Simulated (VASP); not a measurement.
# CmSe2 (Fm-3m) in VASP: single point with LDA+U

Aim: the single point of CmSe2 with LDA+U.

All numbers are computed with VASP 6.6.1; they aren't measurements. Logs are shortened: lines on timing, memory, paths and dates and some standing lists are left out, and cuts for length are marked.

## Step 1: The cell of the first run

The structure is cubic, space group Fm-3m (No. 225). Conventional cell: a = 6.809 Å, b = 6.809 Å, c = 6.809 Å, α = 90.00°, β = 90.00°, γ = 90.00°. Cm (site symmetry m-3m) has 8 Se at 2.95 Å within 3.9 Å. Within 3.9 Å of Se (site symmetry -43m) lie 4 Cm at 2.95 Å and 6 Se at 3.40 Å.

## Step 2: Single point, LDA+U

Contents of INCAR:

```
SYSTEM = CmSe2
PREC = Accurate ; ENCUT = 500
EDIFF = 1E-6 ; ISMEAR = 0
SIGMA = 0.05 ; LREAL = .False.
LASPH = .True. ; NELM = 200
ALGO = Normal ; ISIF = 2
LWAVE = .False. ; LCHARG = .False.
LMAXMIX = 6 ; LDAU = .True.
LDAUTYPE = 2 ; LDAUL = 3 -1
LDAUU = 6 0 ; LDAUJ = 0 0
LDAUPRINT = 1 ; GGA = CA
NBANDS = 22 ; GGA_COMPAT = .False.
```

Contents of KPOINTS:

```
regular mesh
0
Gamma
  5 5 5
  0 0 0
```

Contents of POSCAR:

```
CmSe2
1.0
    0.0000000000      3.4046647951      3.4046647951
    3.4046647951      0.0000000000      3.4046647951
    3.4046647951      3.4046647951      0.0000000000
Cm Se
1 2
Direct
    0.0000000000      0.0000000000      0.0000000000
    0.2500000000      0.2500000000      0.2500000000
    0.7500000000      0.7500000000      0.7500000000
```

Potentials or basis: VASP PAW LDA potentials, release 64 (Cm, Se).

Started as:

```console
$ cat potpaw_LDA.64/Cm/POTCAR potpaw_LDA.64/Se/POTCAR > POTCAR
$ mpirun -np 1 vasp_std > vasp.out
```

OUTCAR:

```text
SYSTEM = CmSe2
   PREC = Accurate
   ENCUT = 500
   EDIFF = 1E-6
   ISMEAR = 0
   LREAL = .False.
   LASPH = .True.
   NELM = 200
   ISIF = 2
   GGA = CA

 ion  position               nearest neighbor table
   1  0.000  0.000  0.000-   3 2.95   3 2.95   3 2.95   2 2.95   2 2.95   2 2.95   3 2.95   2 2.95

   2  0.250  0.250  0.250-   1 2.95   1 2.95   1 2.95   1 2.95
   3  0.750  0.750  0.750-   1 2.95   1 2.95   1 2.95   1 2.95

  LATTYP: Found a face centered cubic cell.
 ALAT       =     6.8093295902

  Lattice vectors:

 A1 = (   0.0000000000,   3.4046647951,   3.4046647951)
 A2 = (   3.4046647951,   0.0000000000,   3.4046647951)
 A3 = (   3.4046647951,   3.4046647951,   0.0000000000)

Analysis of symmetry for initial positions (statically):
=====================================================================
 Subroutine PRICEL returns:
 Original cell was already a primitive cell.

 Routine SETGRP: Setting up the symmetry group for a
 face centered cubic supercell.

 Subroutine GETGRP returns: Found 48 space group operations
 (whereof 48 operations were pure point group operations)
 out of a pool of 48 trial point group operations.

The static configuration has the point symmetry O_h .

Analysis of symmetry for dynamics (positions and initial velocities):
=====================================================================
 Subroutine PRICEL returns:
 Original cell was already a primitive cell.

 Routine SETGRP: Setting up the symmetry group for a
 face centered cubic supercell.

 Subroutine GETGRP returns: Found 48 space group operations
 (whereof 48 operations were pure point group operations)
 out of a pool of 48 trial point group operations.

The dynamic configuration has the point symmetry O_h .

 Subroutine INISYM returns: Found 48 space group operations
 (whereof 48 operations are pure point group operations),
 and found     1 'primitive' translations

----------------------------------------------------------------------------------------

                                     Primitive cell

  volume of cell :      78.9320

  direct lattice vectors                    reciprocal lattice vectors
     0.000000000  3.404664795  3.404664795    -0.146857335  0.146857335  0.146857335
     3.404664795  0.000000000  3.404664795     0.146857335 -0.146857335  0.146857335
     3.404664795  3.404664795  0.000000000     0.146857335  0.146857335 -0.146857335

  length of vectors
     4.814923129  4.814923129  4.814923129     0.254364367  0.254364367  0.254364367

  position of ions in fractional coordinates (direct lattice)
     0.000000000  0.000000000  0.000000000
     0.250000000  0.250000000  0.250000000
     0.750000000  0.750000000  0.750000000

  ion indices of the primitive-cell ions
   primitive index   ion index
                 1           1
                 2           2
                 3           3

----------------------------------------------------------------------------------------

 KPOINTS: regular mesh
[... 71 lines left out ...]
   IMIX   =      4    mixing-type and parameters
     AMIX     =   0.40;   BMIX     =  1.00
     AMIX_MAG =   1.60;   BMIX_MAG =  1.00
  volume/ion in A,a.u.               =      26.31       177.55
  Fermi-wavevector in a.u.,A,eV,Ry     =   1.185853  2.240937 19.133160  1.406248
  Thomas-Fermi vector in A             =   2.322038
   LORBIT       =      0    0 simple, 1 ext, 2 COOP (PROOUT), +10 PAW based schemes
 LDA+U is selected, type is set to LDAUTYPE =  2
   angular momentum for each species LDAUL =     3   -1
   U (eV)           for each species LDAUU =   6.0  0.0
   J (eV)           for each species LDAUJ =   0.0  0.0
   GGA     = CA    functional components
   LHFCALC =     F    Hartree Fock is set to
   AEXX    =    0.0000 exact exchange contribution
   IVDW    =     0    specifies the selected vdW correction
   LEPSILON=     F    determine dielectric tensor
   LRPA    =     F    only Hartree local field effects (RPA)
 non-spin polarized calculation
 Gauss-broadening in eV      SIGMA  =   0.05
  energy-cutoff  :      500.00
  volume of cell :       78.93
 maximum number of plane-waves:      2018
   NGX = 17   NGY = 17   NGZ = 17

atom =   1  type =  1  l = 3

 onsite density matrix

spin component  1

  0.6081 -0.0000  0.0180  0.0000 -0.0000  0.0000  0.0000
 -0.0000  0.0649 -0.0000 -0.0000  0.0000  0.0000 -0.0000
  0.0180 -0.0000  0.5988 -0.0000 -0.0000  0.0000  0.0000
  0.0000 -0.0000 -0.0000  0.6220  0.0000 -0.0000  0.0000
 -0.0000  0.0000 -0.0000  0.0000  0.5988 -0.0000 -0.0180
  0.0000  0.0000  0.0000 -0.0000 -0.0000  0.5849  0.0000
  0.0000 -0.0000  0.0000  0.0000 -0.0180  0.0000  0.6081

spin component  2

  0.6081 -0.0000  0.0180  0.0000 -0.0000  0.0000  0.0000
 -0.0000  0.0649 -0.0000 -0.0000  0.0000  0.0000 -0.0000
  0.0180 -0.0000  0.5988 -0.0000 -0.0000  0.0000  0.0000
  0.0000 -0.0000 -0.0000  0.6220  0.0000 -0.0000  0.0000
 -0.0000  0.0000 -0.0000  0.0000  0.5988 -0.0000 -0.0180
  0.0000  0.0000  0.0000 -0.0000 -0.0000  0.5849  0.0000
  0.0000 -0.0000  0.0000  0.0000 -0.0180  0.0000  0.6081

 occupancies and eigenvectors

  o =  0.0649  v =  0.0000 -1.0000  0.0000  0.0000 -0.0000 -0.0000 -0.0000  0.0000  0.0000  0.0000  0.0000  0.0000  0.0000  0.0000      0.0000  0.0000  0.0000  0.0000  0.0000  0.0000  0.0000  0.0000  0.0000  0.0000  0.0000  0.0000  0.0000  0.0000
  o =  0.0649  v =  0.0000  0.0000  0.0000  0.0000  0.0000  0.0000  0.0000  0.0000 -1.0000  0.0000  0.0000 -0.0000 -0.0000 -0.0000      0.0000  0.0000  0.0000  0.0000  0.0000  0.0000  0.0000  0.0000  0.0000  0.0000  0.0000  0.0000  0.0000  0.0000
  o =  0.5849  v =  0.0000  0.0000  0.0000 -0.0000  0.7906 -0.0047  0.6124  0.0000  0.0000  0.0000  0.0000  0.0000  0.0000  0.0000      0.0000  0.0000  0.0000  0.0000  0.0000  0.0000  0.0000  0.0000  0.0000  0.0000  0.0000  0.0000  0.0000  0.0000
  o =  0.5849  v =  0.0000  0.0000  0.0000  0.0000  0.0000  0.0000  0.0000  0.0000  0.0000  0.0000 -0.0000  0.7906 -0.0047  0.6124      0.0000  0.0000  0.0000  0.0000  0.0000  0.0000  0.0000  0.0000  0.0000  0.0000  0.0000  0.0000  0.0000  0.0000
  o =  0.5849  v =  0.0000  0.0000  0.0000  0.0000  0.0000  0.0000  0.0000  0.6124  0.0000 -0.7906 -0.0000  0.0000 -0.0000 -0.0000      0.0000  0.0000  0.0000  0.0000  0.0000  0.0000  0.0000  0.0000  0.0000  0.0000  0.0000  0.0000  0.0000  0.0000
  o =  0.5849  v =  0.6124  0.0000 -0.7906 -0.0000  0.0000 -0.0000 -0.0000  0.0000  0.0000  0.0000  0.0000  0.0000  0.0000  0.0000      0.0000  0.0000  0.0000  0.0000  0.0000  0.0000  0.0000  0.0000  0.0000  0.0000  0.0000  0.0000  0.0000  0.0000
  o =  0.5849  v =  0.0000 -0.0000 -0.0000 -0.0000  0.0037  1.0000  0.0029  0.0000  0.0000  0.0000  0.0000  0.0000  0.0000  0.0000      0.0000  0.0000  0.0000  0.0000  0.0000  0.0000  0.0000  0.0000  0.0000  0.0000  0.0000  0.0000  0.0000  0.0000
  o =  0.5849  v =  0.0000  0.0000  0.0000  0.0000  0.0000  0.0000  0.0000  0.0000 -0.0000 -0.0000 -0.0000  0.0037  1.0000  0.0029      0.0000  0.0000  0.0000  0.0000  0.0000  0.0000  0.0000  0.0000  0.0000  0.0000  0.0000  0.0000  0.0000  0.0000
  o =  0.6220  v =  0.0000 -0.0000  0.0000 -0.9998  0.0131 -0.0000 -0.0169  0.0000  0.0000  0.0000  0.0000  0.0000  0.0000  0.0000      0.0000  0.0000  0.0000  0.0000  0.0000  0.0000  0.0000  0.0000  0.0000  0.0000  0.0000  0.0000  0.0000  0.0000
  o =  0.6220  v =  0.0000  0.0000  0.0000  0.0000  0.0000  0.0000  0.0000  0.0000 -0.0000  0.0000 -0.9998  0.0131 -0.0000 -0.0169      0.0000  0.0000  0.0000  0.0000  0.0000  0.0000  0.0000  0.0000  0.0000  0.0000  0.0000  0.0000  0.0000  0.0000
  o =  0.6220  v =  0.0000  0.0000  0.0000  0.0000  0.0000  0.0000  0.0000  0.0000 -0.0000 -0.0000 -0.0213 -0.6122 -0.0000  0.7904      0.0000  0.0000  0.0000  0.0000  0.0000  0.0000  0.0000  0.0000  0.0000  0.0000  0.0000  0.0000  0.0000  0.0000
  o =  0.6220  v =  0.0000 -0.0000 -0.0000 -0.0213 -0.6122 -0.0000  0.7904  0.0000  0.0000  0.0000  0.0000  0.0000  0.0000  0.0000      0.0000  0.0000  0.0000  0.0000  0.0000  0.0000  0.0000  0.0000  0.0000  0.0000  0.0000  0.0000  0.0000  0.0000
  o =  0.6220  v =  0.0000  0.0000  0.0000  0.0000  0.0000  0.0000  0.0000 -0.7906  0.0000 -0.6124 -0.0000  0.0000 -0.0000 -0.0000      0.0000  0.0000  0.0000  0.0000  0.0000  0.0000  0.0000  0.0000  0.0000  0.0000  0.0000  0.0000  0.0000  0.0000
  o =  0.6220  v = -0.7906  0.0000 -0.6124 -0.0000  0.0000 -0.0000 -0.0000  0.0000  0.0000  0.0000  0.0000  0.0000  0.0000  0.0000      0.0000  0.0000  0.0000  0.0000  0.0000  0.0000  0.0000  0.0000  0.0000  0.0000  0.0000  0.0000  0.0000  0.0000

 number of electron      30.0000001 magnetization

 Free energy of the ion-electron system (eV)
  ---------------------------------------------------
  ext. energy  EPLUGINS =         0.00000000
  ---------------------------------------------------
  free energy    TOTEN  =       -16.43067889 eV

  energy without entropy =      -16.38611614  energy(sigma->0) =      -16.40839752

 E-fermi :   5.0671     XC(G=0): -10.1971

 val. band max:        5.0626876614   @ k =  -0.4000   0.4000   0.2000
 cond. band min:       5.0671754485   @ k =  -0.4000   0.4000   0.2000
 fundamental gap:      0.0044877871
 Fermi energy:         5.0670857087

 k-point     1 :       0.0000    0.0000    0.0000
  band No.  band energies     occupation
      1     -43.4541      2.00000
      2     -14.0852      2.00000
      3     -14.0852      2.00000
      4     -14.0852      2.00000
      5      -8.2155      2.00000
      6      -6.0118      2.00000
[... 239 lines left out ...]
     21       9.0255      0.00000
     22      10.4712      0.00000

------------------------ aborting loop because EDIFF is reached ----------------------------------------

  FORCE on cell =-STRESS in cart. coord.  units (eV):
  Direction    XX          YY          ZZ          XY          YZ          ZX
  --------------------------------------------------------------------------------------
  -------------------------------------------------------------------------------------
  Total       -3.6315583     -3.6315583     -3.6315583     -0.0000000      0.0000000     -0.0000000
  in kB      -73.7140922    -73.7140922    -73.7140922     -0.0000000      0.0000000     -0.0000000
  external PRESSURE =     -73.7140922 kB  Pullay stress =       0.0000000 kB

 VOLUME and BASIS-vectors are now :
 -----------------------------------------------------------------------------
  energy-cutoff  :      500.00
  volume of cell :       78.93
      direct lattice vectors                 reciprocal lattice vectors
     0.000000000  3.404664795  3.404664795    -0.146857335  0.146857335  0.146857335
     3.404664795  0.000000000  3.404664795     0.146857335 -0.146857335  0.146857335
     3.404664795  3.404664795  0.000000000     0.146857335  0.146857335 -0.146857335

 POSITION                                       TOTAL-FORCE (eV/Angst)
 -----------------------------------------------------------------------------------
      0.00000      0.00000      0.00000        -0.000000      0.000000      0.000000
      1.70233      1.70233      1.70233        -0.000000     -0.000000      0.000000
      5.10700      5.10700      5.10700         0.000000     -0.000000     -0.000000
 -----------------------------------------------------------------------------------
    total drift:                               -0.000000      0.000000      0.000000

  FREE ENERGIE OF THE ION-ELECTRON SYSTEM (eV)
  ---------------------------------------------------
  free  energy   TOTEN  =       -16.4306788900 eV

  energy  without entropy=      -16.3861161417  energy(sigma->0) =      -16.40839752
```

Run time: 1.8 min. Hardware: 1 thread of Intel Xeon 8259CL, shared host; peak memory 0.19 GiB.

Results:

| Item | Value |
| --- | --- |
| Free energy | -16.4307 eV |
| Pressure | -7.4 GPa |
| Band gap on the k mesh | zero (bands 15 and 16 overlap by 0.04 eV) |

Levels at points of the mesh, in eV from the Fermi level:
| k point | band 12 | band 13 | band 14 | band 15 | band 16 | band 17 | band 18 | band 19 |
| --- | --- | --- | --- | --- | --- | --- | --- | --- |
| (0.00, 0.00, 0.00) | -0.95 | -0.04 | -0.04 | -0.04 | 1.15 | 1.15 | 1.15 | 2.78 |

Eigenvalues of the final occupation matrices:
```tsv
site	spin	trace	eigenvalues
site 1 f	1	3.69	0.06 0.58 0.58 0.58 0.62 0.62 0.62
site 1 f	2	3.69	0.06 0.58 0.58 0.58 0.62 0.62 0.62
```

Caveat: the cell stands under tension; spin-orbit coupling is left out, which moves the levels of the heavy elements; U without spin polarisation on a metal has little footing. Spin polarisation is off, so any magnetic state and its effect on volume and gap are missing.
